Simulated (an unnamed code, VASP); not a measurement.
**HfO2 in VASP and in the unnamed code**

INCAR

```
PREC = Accurate ; ENCUT = 520
EDIFF = 1E-7 ; ISMEAR = 0
SIGMA = 0.05 ; LREAL = F
LASPH = T ; NELM = 60
ALGO = Normal ; ISIF = 2
LWAVE = F ; LCHARG = F
GGA = PE ; NBANDS = 56
```

File KPOINTS:

```
regular mesh
0
Gamma
  6 6 3
```

Contents of POSCAR:

```
HfO2
1.0
   -2.5488057606     -2.5488057606      0.0000000000
    2.5488057606     -2.5488057606      0.0000000000
   -0.4246310397      0.0000000000     10.1952230425
Hf O
4 8
Direct
    0.4843812500      0.5156187500      0.1875000000
   -0.0364437500      0.0364437500      0.4375000000
    0.4427312500      0.5572687500      0.6875000000
   -0.0780937500      0.0780937500      0.9375000000
    0.4947937500      0.0052062500      0.0625000000
   -0.0260312500      0.5260312500      0.3125000000
    0.4531437500      0.0468562500      0.5625000000
   -0.0676812500      0.5676812500      0.8125000000
    0.4739687500      0.0260312500      0.3125000000
   -0.0468562500      0.5468562500      0.5625000000
    0.4323187500      0.0676812500      0.8125000000
   -0.0052062500      0.5052062500      0.0625000000
```

Input for the unnamed code:

```yaml
crystal:
  lattice:
    - [-2.5488057606, -2.5488057606, 0.0]
    - [2.5488057606, -2.5488057606, 0.0]
    - [-0.4246310397, 0.0, 10.1952230425]
  atoms:
    - { symbol: Hf, position: [0.48438125, 0.51561875, 0.1875] }
    - { symbol: Hf, position: [-0.03644375, 0.03644375, 0.4375] }
    - { symbol: Hf, position: [0.44273125, 0.55726875, 0.6875] }
    - { symbol: Hf, position: [-0.07809375, 0.07809375, 0.9375] }
    - { symbol: O, position: [0.49479375, 0.00520625, 0.0625] }
    - { symbol: O, position: [-0.02603125, 0.52603125, 0.3125] }
    - { symbol: O, position: [0.45314375, 0.04685625, 0.5625] }
    - { symbol: O, position: [-0.06768125, 0.56768125, 0.8125] }
    - { symbol: O, position: [0.47396875, 0.02603125, 0.3125] }
    - { symbol: O, position: [-0.04685625, 0.54685625, 0.5625] }
    - { symbol: O, position: [0.43231875, 0.06768125, 0.8125] }
    - { symbol: O, position: [-0.00520625, 0.50520625, 0.0625] }
basis:
  ecutwfc: 420
kpoints:
  mp_grid: { grid: [6, 6, 3] }
hamiltonian:
  xc: pbe
scf:
  occupations: { method: gaussian, width: 0.05 }
output:
  forces: true
  stress: true
  eigenvalues: true
```

Alike in both runs: task single point; functional PBE; k mesh 6 × 6 × 3; occupations gaussian, width 0.05 eV; no spin polarisation.

```csv
,VASP,unnamed code
version,VASP 6.6.1,unnamed code
potentials or method,"VASP PAW PBE potentials, release 64 (Hf_pv, O)","scalar-relativistic, plane waves, PAW"
plane-wave cutoff (eV),520,420
valence electrons in the cell,88,152
```

The unnamed code gave:

```
gap on the k mesh at the Fermi level (eV)                     : 3.70
least direct gap on the mesh (eV)                             : 3.74
pressure (GPa)                                                : 2.6
traceless stress, the component that is largest in VASP (GPa) : 3.76
rms of the force components (eV/Å)                            : 0.556
```

Which values does VASP return?

gap on the k mesh at the Fermi level (eV): 3.70; least direct gap on the mesh (eV): 3.74; pressure (GPa): -1.0; traceless stress, the component that is largest in VASP (GPa): 3.64; rms of the force components (eV/Å): 0.543.

Atom by atom the forces differ by 0.021 eV/Å (rms over components). The functional is the same, so the differences come from potentials, cutoffs and numerics. VASP's potentials hold 88 valence electrons a cell and the unnamed code's 152, so a difference there can come from the potentials and not from the codes.

Neither program's run includes spin-orbit coupling.

Run times:

- unnamed code: 17 s of wall time on 2 threads of an Intel Xeon Platinum 8375C (Ice Lake), started by `dft run input.yaml --threads 2 --pin off --max-ram 5120MiB --backend cpu --events-out ev --progress --plain --runs-dir out`.

Each time is that of a single run on a host shared with other jobs, which can slow it. A time includes anything else that the run computed. The unnamed code was a development build. These times show the scale of the cost.
